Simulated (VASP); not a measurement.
AlAs (gw): single point with PBEsol

AlAs (gw):

```
CELL_PARAMETERS angstrom
0.02352 2.83235 2.80883
2.83235 0.02352 2.80883
2.85587 2.85587 0.00000
ATOMIC_POSITIONS crystal
Al 0.00131 0.00131 0.99869
As 0.24869 0.24869 0.25131
```

```yaml
Program: VASP 6.6.1
Task: single point
Functional: PBEsol
Potentials_or_basis: VASP PAW PBE potentials, release 64 (Al, As)
Cutoff: 500 eV
k_mesh: 4 × 4 × 4
Occupations: gaussian, width 0.01 eV
Spin: no spin polarisation
```

| Quantity | Value |
| --- | --- |
| Pressure | 1.6 GPa |
| Largest force | 0.003 eV/Å |
| Band gap on the k mesh | 1.17 eV, indirect (least direct gap 1.95 eV) |

Forces on the atoms (eV/Å):
```
Al   0.000  0.000 -0.003
As   0.000  0.000  0.003
```

Stress tensor (GPa, compression positive):
```
 1.47 -0.87  0.00
-0.87  1.47  0.00
 0.00  0.00  1.90
```

Levels at points of the mesh, in eV from the valence-band top:
```csv
k point,band 1,band 2,band 3,band 4,band 5,band 6,band 7,band 8
"(0.00, 0.00, 0.00)",-11.98,-0.14,-0.03,0.00,1.95,4.09,4.19,4.28
"(0.50, 0.00, 0.00)",-10.51,-5.69,-1.00,-0.87,1.95,4.44,4.57,7.46
"(0.50, 0.50, 0.00)",-9.96,-5.51,-2.41,-2.21,1.17,2.10,10.21,10.27
"(0.00, 0.00, 0.50)",-10.56,-5.73,-0.86,-0.85,2.10,4.59,4.59,7.55
"(0.50, 0.00, 0.50)",-9.98,-5.56,-2.25,-2.25,1.23,2.16,10.14,10.33
```

Wall time 6.3 s on 1 thread of AMD EPYC 9R45 96-Core Processor (Zen 5), with other jobs on the host, peak memory 0.13 GiB.

Caveat: the k points lie up to 0.48 Å⁻¹ apart; the PAW data sets were made with another functional, which shifts forces and pressure a little. A k mesh can miss the band edges.
